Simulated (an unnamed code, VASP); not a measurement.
**MgZr2O2: VASP beside the unnamed code**

```
Mg Zr O
1.0
     3.92208    0.00000    0.00000
     0.00000    3.92208    0.00000
     0.00000    0.00000    5.06233
Mg Zr O
1 2 2
Direct
  0.00000 0.00000 0.50000
  0.00000 0.00000 0.00000
  0.50000 0.50000 0.50000
  0.00000 0.50000 0.50000
  0.50000 0.00000 0.50000
```

Alike in both runs: task relaxation of cell and atoms; functional PBE; k mesh 4 × 4 × 4; occupations gaussian, width 0.1 eV; no spin polarisation.

|  | VASP | unnamed code |
| --- | --- | --- |
| version | VASP 6.6.1 | unnamed code |
| potentials or method | VASP PAW PBE potentials, release 64 (Mg, Zr_sv, O), cutoff 600 eV | scalar-relativistic, plane waves, PAW |
| valence electrons in the cell | 38 | 46 |

|  | VASP | unnamed code | unnamed code less VASP |
| --- | --- | --- | --- |
| gap on the k mesh at the Fermi level, each at its own relaxed structure (eV) | none | none | - |
| relaxed volume (Å³/atom) | 20.94 | 21.06 | +0.122 |
| relaxed cell length with the largest relative difference (Å) | 6.063 | 6.097 | +0.0337 |

A gap of «none» marks a metal or a gap that the smearing closes. VASP's potentials hold 38 valence electrons a cell and the unnamed code's 46, so a difference there can come from the potentials and not from the codes.

The k mesh is coarse, so the values compare programs but aren't converged. Noted on VASP's run: the volume moved by over 15 %.

Cost of the runs:

- unnamed code: 28 s of wall time on 1 thread of an Arm Neoverse V1, started by `dft run input.yaml --threads 1 --pin off --max-ram 2560MiB --backend cpu --events-out ev --progress --plain --runs-dir out`.

Each time is that of a single run on a shared host, so it is rough. The unnamed code's time covers its whole relaxation, of 9 steps. The unnamed code was a development build.
